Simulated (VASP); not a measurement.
A run of VASP 6.6.1 is set up as follows.

File INCAR:

```
SYSTEM = InP
  PREC = Accurate
  ENCUT = 400
  EDIFF = 1E-6
  ISMEAR = 0
  SIGMA = 0.02
  LREAL = .FALSE.
  LASPH = .TRUE.
  NELM = 120
  ALGO = Normal
  ISIF = 2
  LWAVE = .FALSE.
  LCHARG = .FALSE.
  LDIPOL = .TRUE.
  IDIPOL = 3
  DIPOL = 0.5 0.5 0.500
  GGA = CA
  NBANDS = 16
  GGA_COMPAT = .FALSE.
  NELMDL = -8
```

Contents of KPOINTS:

```
regular mesh
0
G
  9 9 1
  0 0 0
```

The input POSCAR:

```
InP
1.0
    4.0790000000      0.0000000000      0.0000000000
   -2.0395000000      3.5325176220      0.0000000000
    0.0000000000      0.0000000000     28.0000000000
In P
1 1
Direct
    0.3333333333      0.6666666667      0.5127500000
    0.6666666667      0.3333333333      0.4872500000
```

Potentials or basis: VASP PAW LDA potentials, release 64 (In_d, P).

Launch:

```console
$ cat potpaw_LDA.64/In_d/POTCAR potpaw_LDA.64/P/POTCAR > POTCAR
$ mpirun -np 1 vasp_std > vasp.out
```

Question: What does it give for the largest force?

Answer: 0.501 eV/Å.

Question: Estimate the band gap on the k mesh.

Answer: 1.47 eV.

Forces on the atoms (eV/Å):
```
In   0.000  0.000 -0.501
P    0.000  0.000  0.501
```

Caveat: spin-orbit coupling is left out, which moves the levels of the heavy elements.

Timing: the LDA single point behind this (2 atoms in its input) took 2.2 min (wall time) on one MPI rank of Intel Xeon (Emerald Rapids). The host was shared with other jobs.
